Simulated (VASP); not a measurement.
# In (Fm-3m) in VASP: a series of runs

Runs on In. Level: PBE. Tasks: single point, relaxation of cell and atoms.

Program: VASP 6.6.1. These are calculated values, not measurements. Logs are shortened: lines on timing, memory, paths and dates and some standing lists are left out, and cuts for length are marked.

**1. The cell of the first run**

It takes space group Fm-3m (No. 225, cubic). The conventional cell has a = 4.791 Å, b = 4.791 Å, c = 4.791 Å, α = 90.00°, β = 90.00°, γ = 90.00°. Within 4.5 Å of In (site symmetry m-3m) lie 12 In at 3.39 Å.

**2. Single point, PBE**

INCAR

```
SYSTEM = In
  PREC = Accurate
  ENCUT = 520
  EDIFF = 1E-6
  ISMEAR = 1
  SIGMA = 0.05
  LREAL = .False.
  LASPH = .True.
  NELM = 80
  ALGO = Normal
  ISIF = 2
  LWAVE = .False.
  LCHARG = .False.
  GGA = PE
  NBANDS = 12
```

KPOINTS

```
Automatic mesh
0
Gamma
  19 19 19
  0 0 0
```

POSCAR

```
In
1.0
    0.0000000000      2.3956139014      2.3956139014
    2.3956139014      0.0000000000      2.3956139014
    2.3956139014      2.3956139014      0.0000000000
In
1
Direct
    0.0000000000      0.0000000000      0.0000000000
```

Potentials or basis: VASP PAW PBE potentials, release 64 (In_d).

Command:

```sh
> cat potpaw_PBE.64/In_d/POTCAR > POTCAR
> mpirun -np 1 vasp_std > vasp.out
```

OUTCAR:

```text
SYSTEM = In
   PREC = Accurate
   ENCUT = 520
   EDIFF = 1E-6
   ISMEAR = 1
   LREAL = .False.
   LASPH = .True.
   NELM = 80
   ISIF = 2
   GGA = PE

 ion  position               nearest neighbor table
   1  0.000  0.000  0.000-

  LATTYP: Found a face centered cubic cell.
 ALAT       =     4.7912278028

  Lattice vectors:

 A1 = (   0.0000000000,   2.3956139014,   2.3956139014)
 A2 = (   2.3956139014,   0.0000000000,   2.3956139014)
 A3 = (   2.3956139014,   2.3956139014,   0.0000000000)

Analysis of symmetry for initial positions (statically):
=====================================================================
 Subroutine PRICEL returns:
 Original cell was already a primitive cell.

 Routine SETGRP: Setting up the symmetry group for a
 face centered cubic supercell.

 Subroutine GETGRP returns: Found 48 space group operations
 (whereof 48 operations were pure point group operations)
 out of a pool of 48 trial point group operations.

The static configuration has the point symmetry O_h .

Analysis of symmetry for dynamics (positions and initial velocities):
=====================================================================
 Subroutine PRICEL returns:
 Original cell was already a primitive cell.

 Routine SETGRP: Setting up the symmetry group for a
 face centered cubic supercell.

 Subroutine GETGRP returns: Found 48 space group operations
 (whereof 48 operations were pure point group operations)
 out of a pool of 48 trial point group operations.

The dynamic configuration has the point symmetry O_h .

 Subroutine INISYM returns: Found 48 space group operations
 (whereof 48 operations are pure point group operations),
 and found     1 'primitive' translations

----------------------------------------------------------------------------------------

                                     Primitive cell

  volume of cell :      27.4967

  direct lattice vectors                    reciprocal lattice vectors
     0.000000000  2.395613901  2.395613901    -0.208714768  0.208714768  0.208714768
     2.395613901  0.000000000  2.395613901     0.208714768 -0.208714768  0.208714768
     2.395613901  2.395613901  0.000000000     0.208714768  0.208714768 -0.208714768

  length of vectors
     3.387909670  3.387909670  3.387909670     0.361504583  0.361504583  0.361504583

  position of ions in fractional coordinates (direct lattice)
     0.000000000  0.000000000  0.000000000

  ion indices of the primitive-cell ions
   primitive index   ion index
                 1           1

----------------------------------------------------------------------------------------

 KPOINTS: Automatic mesh

Automatic generation of k-mesh.
 Grid dimensions read from file:
 generate k-points for:   19   19   19

 Generating k-lattice:

  Cartesian coordinates                     Fractional coordinates (reciprocal lattice)
    -0.010984988  0.010984988  0.010984988     0.052631579  0.000000000  0.000000000
     0.010984988 -0.010984988  0.010984988     0.000000000  0.052631579  0.000000000
     0.010984988  0.010984988 -0.010984988     0.000000000  0.000000000  0.052631579

  Length of vectors
     0.019026557  0.019026557  0.019026557

  Shift w.r.t. Gamma in fractional coordinates (k-lattice)
     0.000000000  0.000000000  0.000000000

 Subroutine IBZKPT returns following result:
 ===========================================

 Found    220 irreducible k-points:

 Following reciprocal coordinates:
            Coordinates               Weight
  0.000000  0.000000  0.000000      1.000000
  0.052632  0.000000  0.000000      8.000000
  0.105263  0.000000  0.000000      8.000000
  0.157895  0.000000  0.000000      8.000000
  0.210526  0.000000  0.000000      8.000000
  0.263158  0.000000  0.000000      8.000000
[... 16 lines left out ...]
 -0.315789  0.052632  0.000000     24.000000
 -0.263158  0.052632  0.000000     24.000000
 [... further k-points ...]
   k-points           NKPTS =    220   k-points in BZ     NKDIM =    220   number of bands    NBANDS=     12
   number of dos      NEDOS =    301   number of ions     NIONS =      1
   total plane-waves  NPLWV =  21952
   dimension x,y,z NGX =    28 NGY =   28 NGZ =   28
   dimension x,y,z NGXF=    56 NGYF=   56 NGZF=   56
   ions per type =               1
   NGX,Y,Z   is equivalent  to a cutoff of  13.74, 13.74, 13.74 a.u.
   NGXF,Y,Z  is equivalent  to a cutoff of  27.48, 27.48, 27.48 a.u.
 SYSTEM =  In
   PREC   = accura    normal or accurate (medium, high low for compatibility)
   ISTART =      0    job   : 0-new  1-cont  2-samecut
   ICHARG =      2    charge: 1-file 2-atom 10-const
   ISPIN  =      1    spin polarized calculation?
   LNONCOLLINEAR =      F non collinear calculations
   LSORBIT =      F    spin-orbit coupling
   LASPH  =      T    aspherical Exc in radial PAW
   ENCUT  =  520.0 eV  38.22 Ry    6.18 a.u.   6.30  6.30  6.30*2*pi/ulx,y,z
   NELM   =     80;   NELMIN=  2; NELMDL= -5     # of ELM steps
   EDIFF  = 0.1E-05   stopping-criterion for ELM
   LREAL  =      F    real-space projection
   EDIFFG = 0.1E-04   stopping-criterion for IOM
   NSW    =      0    number of steps for IOM
   IBRION =     -1    ionic relax: 0-MD 1-quasi-New 2-CG
   NFREE  =      0    steps in history (QN), initial steepest desc. (CG)
   ISIF   =      2    stress and relaxation
   ISYM   =      2    0-nonsym 1-usesym 2-fastsym
   POTIM  = 0.5000    time-step for ionic-motion
   TEBEG  =    0.0;   TEEND  =   0.0 temperature during run
   PSTRESS=    0.0 pullay stress
   NELECT =      13.0000    total number of electrons
   NUPDOWN=      -1.0000    fix difference up-down
   EMIN   =  10.00;   EMAX   =-10.00  energy-range for DOS
   EFERMI =   0.00;   METHOD = LEGACY
   ISMEAR =     1;   SIGMA  =   0.05  broadening in eV -4-tet -1-fermi 0-gaus
   EFERMI_NEDOS =   21; number of points for ismear=-14 and -15
   IALGO  =     38    algorithm
   IMIX   =      4    mixing-type and parameters
     AMIX     =   0.40;   BMIX     =  1.00
     AMIX_MAG =   1.60;   BMIX_MAG =  1.00
  volume/ion in A,a.u.               =      27.50       185.56
  Fermi-wavevector in a.u.,A,eV,Ry     =   1.275349  2.410061 22.130089  1.626516
  Thomas-Fermi vector in A             =   2.408066
   LORBIT       =      0    0 simple, 1 ext, 2 COOP (PROOUT), +10 PAW based schemes
   GGA     = PE    functional components
   LHFCALC =     F    Hartree Fock is set to
   AEXX    =    0.0000 exact exchange contribution
   IVDW    =     0    specifies the selected vdW correction
   LEPSILON=     F    determine dielectric tensor
   LRPA    =     F    only Hartree local field effects (RPA)
 non-spin polarized calculation
 Methfessel and Paxton  Order N= 1 SIGMA  =   0.05
  energy-cutoff  :      520.00
  volume of cell :       27.50
 maximum number of plane-waves:       754
 NGX is ok and might be reduce to    28
   NGX = 13   NGY = 13   NGZ = 13

 number of electron      12.9999997 magnetization

 Free energy of the ion-electron system (eV)
  ---------------------------------------------------
  ext. energy  EPLUGINS =         0.00000000
  ---------------------------------------------------
  free energy    TOTEN  =        -2.55959246 eV

  energy without entropy =       -2.55950584  energy(sigma->0) =       -2.55956358

 E-fermi :   6.9992     XC(G=0): -10.0196

 val. band max:        6.9975103049   @ k =  -0.3158   0.4211   0.1053
 cond. band min:       7.0224961070   @ k =  -0.2632   0.2632   0.1053
 fundamental gap:      0.0249858021
 Fermi energy:         6.9991606156

 k-point     1 :       0.0000    0.0000    0.0000
  band No.  band energies     occupation
      1      -7.6174      2.00000
      2      -7.6174      2.00000
      3      -7.6174      2.00000
      4      -7.4682      2.00000
      5      -7.4682      2.00000
      6      -2.2370      2.00000
      7      17.0986      0.00000
      8      17.0986      0.00000
      9      17.0986      0.00000
     10      18.3824      0.00000
     11      20.5511      0.00000
     12      20.5511      0.00000

 k-point     2 :       0.0526    0.0000    0.0000
  band No.  band energies     occupation
      1      -7.6179      2.00000
      2      -7.6131      2.00000
      3      -7.6131      2.00000
      4      -7.4688      2.00000
      5      -7.4688      2.00000
      6      -2.1788      2.00000
      7      16.3111      0.00000
      8      16.9897      0.00000
      9      16.9897      0.00000
     10      18.2070      0.00000
     11      20.7355      0.00000
     12      20.7355      0.00000

 k-point     3 :       0.1053    0.0000    0.0000
  band No.  band energies     occupation
      1      -7.6198      2.00000
      2      -7.6018      2.00000
      3      -7.6018      2.00000
      4      -7.4692      2.00000
      5      -7.4692      2.00000
      6      -2.0035      2.00000
      7      14.7015      0.00000
      8      16.7194      0.00000
      9      16.7194      0.00000
     10      18.0933      0.00000
     11      21.2255      0.00000
     12      21.2255      0.00000
[... 286 lines left out ...]
 k-point    23 :      -0.3158    0.0526    0.0000
  band No.  band energies     occupation
      1      -7.6471      2.00000
      2      -7.5908      2.00000
      3      -7.5866      2.00000
      4      -7.4030      2.00000
      5      -7.3760      2.00000
      6       0.1974      2.00000
      7       7.5435     -0.00000
      8      14.3426      0.00000
      9      15.8036      0.00000
     10      17.8965      0.00000
     11      19.5596      0.00000
     12      19.6038      0.00000

 k-point    24 :      -0.2632    0.0526    0.0000
  band No.  band energies     occupation
      1      -7.6392      2.00000
      2      -7.5822      2.00000
      3      -7.5787      2.00000
      4      -7.4360      2.00000
      5      -7.4028      2.00000
      6      -0.4999      2.00000
      7       9.0780      0.00000
      8      14.4908      0.00000
      9      16.2010      0.00000
     10      18.1243      0.00000
     11      19.8133      0.00000
     12      19.9479      0.00000

 [... further k-points ...]
[... 5 lines left out ...]
  --------------------------------------------------------------------------------------
  -------------------------------------------------------------------------------------
  Total       -0.0186498     -0.0186498     -0.0186498      0.0000000      0.0000000     -0.0000000
  in kB       -1.0866854     -1.0866854     -1.0866854      0.0000000      0.0000000     -0.0000000
  external PRESSURE =      -1.0866854 kB  Pullay stress =       0.0000000 kB

 VOLUME and BASIS-vectors are now :
 -----------------------------------------------------------------------------
  energy-cutoff  :      520.00
  volume of cell :       27.50
      direct lattice vectors                 reciprocal lattice vectors
     0.000000000  2.395613901  2.395613901    -0.208714768  0.208714768  0.208714768
     2.395613901  0.000000000  2.395613901     0.208714768 -0.208714768  0.208714768
     2.395613901  2.395613901  0.000000000     0.208714768  0.208714768 -0.208714768

 POSITION                                       TOTAL-FORCE (eV/Angst)
 -----------------------------------------------------------------------------------
      0.00000      0.00000      0.00000         0.000000      0.000000      0.000000
 -----------------------------------------------------------------------------------
    total drift:                               -0.000000     -0.000000     -0.000000

  FREE ENERGIE OF THE ION-ELECTRON SYSTEM (eV)
  ---------------------------------------------------
  free  energy   TOTEN  =        -2.5595924570 eV

  energy  without entropy=       -2.5595058371  energy(sigma->0) =       -2.55956358
```

It took 42 s on 1 thread of AMD EPYC 7R13 (Zen 3), shared host; peak memory 0.17 GiB.

Results:

```
Free energy : -2.5596 eV
Pressure    : -0.1 GPa
```

Levels at points of the mesh, in eV from the Fermi level:
```csv
k point,band 3,band 4,band 5,band 6,band 7,band 8,band 9,band 10
"(0.00, 0.00, 0.00)",-14.62,-14.47,-14.47,-9.24,10.10,10.10,10.10,11.38
```

Caveat: spin-orbit coupling is left out, which moves the levels of the heavy elements.

**3. Relaxation of cell and atoms, PBE**

This run uses another cell than the first one, of 19.58 Å³/atom, 0.712 times its volume.

INCAR

```
PREC = Accurate
ENCUT = 600
EDIFF = 1E-7
ISMEAR = -1
SIGMA = 0.05
LREAL = F
LASPH = T
NELM = 60
ALGO = Normal
ISIF = 3
LWAVE = F
LCHARG = F
GGA = PE
IBRION = 2
NSW = 100
EDIFFG = -0.005
```

KPOINTS

```
Automatic mesh
0
Gamma
  15 15 15
```

POSCAR

```
In
1.0
    0.0000000000      2.1394200102      2.1394200102
    2.1394200102      0.0000000000      2.1394200102
    2.1394200102      2.1394200102      0.0000000000
In
1
Direct
    0.0000000000      0.0000000000      0.0000000000
```

Potentials or basis: VASP PAW PBE potentials, release 64 (In_d).

Command:

```sh
> cat potpaw_PBE.64/In_d/POTCAR > POTCAR
> mpirun -np 1 vasp_std > vasp.out
```

Wall time 2.4 min (1 thread of AMD EPYC 7R13 (Zen 3), shared host); peak memory 0.14 GiB.

It converged, with:

```
Free energy                            : -2.5575 eV
Relaxed volume                         : 27.50 Å³/atom
Relaxed cell                           : a = 3.388 Å, b = 3.388 Å, c = 3.388 Å, α = 60.00°, β = 60.00°, γ = 60.00°
Space group after relaxing (to 0.05 Å) : Fm-3m (No. 225)
Energy gained by relaxing              : 496.3 meV/atom
Ionic steps                            : 21
Pressure after relaxing                : 0.0 GPa
```

Step by step:
| step | energy change (eV) | largest force (eV/Å) | pressure (GPa) | volume (Å³) |
| --- | --- | --- | --- | --- |
| 1 | 0.0000 | 0.0000 | 28.76 | 19.58 |
| 2 | -0.4523 | 0.0000 | -3.23 | 31.34 |
| 3 | -0.4955 | 0.0000 | 0.56 | 27.06 |
| 4 | -0.4962 | 0.0000 | -0.11 | 27.59 |
| 5 | -0.4962 | 0.0000 | 0.11 | 27.42 |
| 6 | -0.4962 | 0.0000 | 0.11 | 27.42 |
| 7 | -0.4962 | 0.0000 | 0.10 | 27.42 |
| 8 | -0.4962 | 0.0000 | 0.10 | 27.42 |
| 9 | -0.4962 | 0.0000 | 0.10 | 27.42 |
| 10 | -0.4962 | 0.0000 | 0.10 | 27.42 |
| 11 | -0.4962 | 0.0000 | 0.10 | 27.42 |
| 12 | -0.4962 | 0.0000 | 0.10 | 27.42 |
| 13 | -0.4962 | 0.0000 | 0.11 | 27.42 |
| 14 | -0.4962 | 0.0000 | 0.11 | 27.42 |
| 15 | -0.4962 | 0.0000 | 0.12 | 27.42 |
| 16 | -0.4962 | 0.0000 | 0.10 | 27.42 |
| 17 | -0.4962 | 0.0000 | 0.09 | 27.42 |
| 18 | -0.4962 | 0.0000 | 0.09 | 27.43 |
| 19 | -0.4962 | 0.0000 | 0.08 | 27.44 |
| 20 | -0.4963 | 0.0000 | 0.05 | 27.46 |
| 21 | -0.4963 | 0.0000 | 0.00 | 27.50 |

Final structure:
```cif
data_structure
_symmetry_space_group_name_H-M 'P 1'
_symmetry_Int_Tables_number 1
_cell_length_a 3.3882
_cell_length_b 3.3882
_cell_length_c 3.3882
_cell_angle_alpha 60.000
_cell_angle_beta 60.000
_cell_angle_gamma 60.000
_cell_volume 27.50
loop_
_atom_site_label
_atom_site_type_symbol
_atom_site_fract_x
_atom_site_fract_y
_atom_site_fract_z
_atom_site_occupancy
In1 In 0.00000 0.00000 0.00000 1
```

Levels at points of the mesh, in eV from the Fermi level:
```
           k point  band 4  band 5  band 6  band 7  band 8  band 9
(0.00, 0.00, 0.00)  -14.40  -14.40   -9.17   10.16   10.16   10.16
```

Caveat: the volume moved by over 15 % at a fixed basis, so the end points are rough; spin-orbit coupling is left out, which moves the levels of the heavy elements.
